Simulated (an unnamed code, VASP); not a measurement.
**PtSe2: VASP beside the unnamed code**

```xyz
3
Lattice="3.7028 0.0000 0.0000 -1.8514 3.2067 0.0000 0.0000 0.0000 30.0621" Properties=species:S:1:pos:R:3 pbc="T T T"
Pt    0.0000    0.0000    9.0000
Se    0.0000    2.1378   10.3184
Se    1.8514    1.0689    7.6816
```

Alike in both runs: task single point; functional r2SCAN; k mesh 12 × 12 × 1; no spin polarisation.

|  | VASP | unnamed code |
| --- | --- | --- |
| version | VASP 6.6.1 | unnamed code |
| potentials or method | VASP PAW PBE potentials, release 64 (Pt, Se) | plane waves, PAW |
| plane-wave cutoff (eV) | 520 | 500 |
| occupations | gaussian, width 0.01 eV | fixed |
| valence electrons in the cell | 22 | 50 |

|  | VASP | unnamed code | unnamed code less VASP |
| --- | --- | --- | --- |
| gap on the k mesh at the Fermi level (eV) | 1.60 | 1.61 | +0.011 |
| rms of the force components (eV/Å) | 0.004 | 0.000 | -0.0039 |

VASP's potentials were made for PBE, not for r2SCAN. Atom by atom the forces differ by 0.005 eV/Å (rms over components). VASP's potentials hold 22 valence electrons a cell and the unnamed code's 50, so a difference there can come from the potentials and not from the codes. The unnamed code's warnings: xc potential rough in thin density.

Neither program's run includes spin-orbit coupling.

How long it took:

|  | VASP | unnamed code |
| --- | --- | --- |
| wall time | not given | 12 s |
| run on | 1 core | 4 threads |
| processor | Intel Xeon Platinum 8259CL (Skylake/Cascade Lake) | Arm Neoverse V2 |
| launch command | `mpirun -np 1 vasp_std > vasp.out` | `dft run input.yaml --threads 4 --pin off --max-ram 5529MiB --backend cpu --events-out ev --progress --plain --runs-dir out` |

Each run was timed once on a host shared with other jobs, which can slow it. A time includes anything else that the run computed. The unnamed code was a development build.
